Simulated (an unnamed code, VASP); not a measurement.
# BaTiO3: VASP beside the unnamed code

INCAR

```
SYSTEM = BaTiO3
  ALGO = Normal
  EDIFF = 1E-6
  ENCUT = 520
  GGA = PE
  ISIF = 2
  ISMEAR = -1
  LASPH = .TRUE.
  LCHARG = .FALSE.
  LREAL = .FALSE.
  LWAVE = .FALSE.
  NBANDS = 28
  NELM = 80
  PREC = Accurate
  SIGMA = 0.05
```

The input KPOINTS:

```
k-points
0
G
  8 8 8
  0 0 0
```

Contents of POSCAR:

```
BaTiO3
1.0
    4.0073000000      0.0000000000      0.0000000000
    0.0000000000      4.0073000000      0.0000000000
    0.0000000000      0.0000000000      3.8870810000
Ba Ti O
1 1 3
Direct
    0.5000000000      0.5000000000      0.5000000000
    0.0000000000      0.0000000000      0.0000000000
    0.5000000000      0.0000000000      0.0000000000
    0.0000000000      0.5000000000      0.0000000000
    0.0000000000      0.0000000000      0.5000000000
```

Input for the unnamed code:

```yaml
crystal:
  lattice:
    - [4.0073, 0.0, 0.0]
    - [0.0, 4.0073, 0.0]
    - [0.0, 0.0, 3.887081]
  atoms:
    - { symbol: Ba, position: [0.5, 0.5, 0.5] }
    - { symbol: Ti, position: [0.0, 0.0, 0.0] }
    - { symbol: O, position: [0.5, 0.0, 0.0] }
    - { symbol: O, position: [0.0, 0.5, 0.0] }
    - { symbol: O, position: [0.0, 0.0, 0.5] }
kpoints:
  mp_grid: { grid: [8, 8, 8] }
  band_path:
    path:
      - [0.0, 0.0, 0.0]
      - [0.0, 0.5, 0.0]
      - [0.5, 0.5, 0.0]
      - [0.0, 0.0, 0.0]
      - [0.0, 0.0, 0.5]
      - [0.0, 0.5, 0.5]
      - [0.5, 0.5, 0.5]
      - [0.0, 0.0, 0.5]
      - [0.0, 0.5, 0.0]
    npoints: 5
scf:
  occupations: { method: fermi_dirac, width: 0.05 }
hamiltonian:
  xc: pbe
  pseudopotentials: { kind: all_electron, lapw: { basis_error: 0.001 } }
output:
  forces: true
  stress: true
  eigenvalues: true
```

Change from the starting cell: zz strain of -3 %.

Alike in both runs: task single point; functional PBE; k mesh 8 × 8 × 8; occupations fermi-dirac, width 0.05 eV; no spin polarisation.

|  | VASP | unnamed code |
| --- | --- | --- |
| version | VASP 6.6.1 | unnamed code |
| potentials or method | VASP PAW PBE potentials, release 64 (Ba_sv, Ti_sv, O), cutoff 520 eV | all-electron LAPW, scalar-relativistic |

```tsv
	VASP	unnamed code	unnamed code less VASP
pressure (GPa)	9.2	7.3	-1.97
traceless stress, the component that is largest in VASP (GPa)	4.71	4.55	-0.154
```

The unnamed code ran all-electron here, and VASP with PAW potentials.

Spin-orbit coupling is off throughout.

Cost of the runs:

- unnamed code: 73 s of wall time on 2 threads of an Arm Neoverse V1, started by `dft run input.yaml --threads 2 --pin off --max-ram 6144MiB --backend cpu --events-out ev --progress --plain --runs-dir out`.

Each time is that of a single run on a host shared with other jobs, which can slow it. A time includes anything else that the run computed. The unnamed code was a development build.
